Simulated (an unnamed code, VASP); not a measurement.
## GaN in VASP and in the unnamed code

```
CELL_PARAMETERS angstrom
4.50700 0.00000 0.00000
0.00000 -4.50700 0.00000
0.00000 0.00000 -4.50700
ATOMIC_POSITIONS crystal
Ga 0.00000 0.50000 0.44675
Ga 0.50000 0.00000 0.50000
Ga 0.50000 0.50000 0.00000
Ga 0.00000 0.00000 0.00000
N 0.75000 0.75000 0.75000
N 0.25000 0.25000 0.75000
N 0.25000 0.75000 0.25000
N 0.75000 0.25000 0.25000
```

Alike in both runs: task single point; functional PBE; k mesh 6 × 6 × 6; occupations gaussian, width 0.05 eV; no spin polarisation.

```csv
,VASP,unnamed code
version,VASP 6.6.1,unnamed code
potentials or method,"VASP PAW PBE potentials, release 64 (Ga_d, N), cutoff 520 eV","scalar-relativistic, plane waves, PAW"
valence electrons in the cell,72,72
```

VASP gave:

* gap on the k mesh at the Fermi level (eV): 1.48
* least direct gap on the mesh (eV): 1.48
* pressure (GPa): 6.8
* traceless stress, the component that is largest in VASP (GPa): -3.76
* rms of the force components (eV/Å): 1.016

Problem. What did the unnamed code give for the same quantities?

Solution. gap on the k mesh at the Fermi level (eV): 1.48; least direct gap on the mesh (eV): 1.48; pressure (GPa): 6.8; traceless stress, the component that is largest in VASP (GPa): -3.86; rms of the force components (eV/Å): 1.024.

Atom by atom the forces differ by 0.012 eV/Å (rms over components).

How long it took:

|  | VASP | unnamed code |
| --- | --- | --- |
| wall time | not given | 10 s |
| run on | 1 core | 2 threads |
| processor | Intel Xeon Platinum 8375C (Ice Lake) | Arm Neoverse V1 |
| launch command | `mpirun -np 1 vasp_std > vasp.out` | `dft run input.yaml --threads 2 --pin off --max-ram 5120MiB --backend cpu --events-out ev --progress --plain --runs-dir out` |

Each run was timed once on a host shared with other jobs, which can slow it. A time includes anything else that the run computed. The unnamed code was a development build.
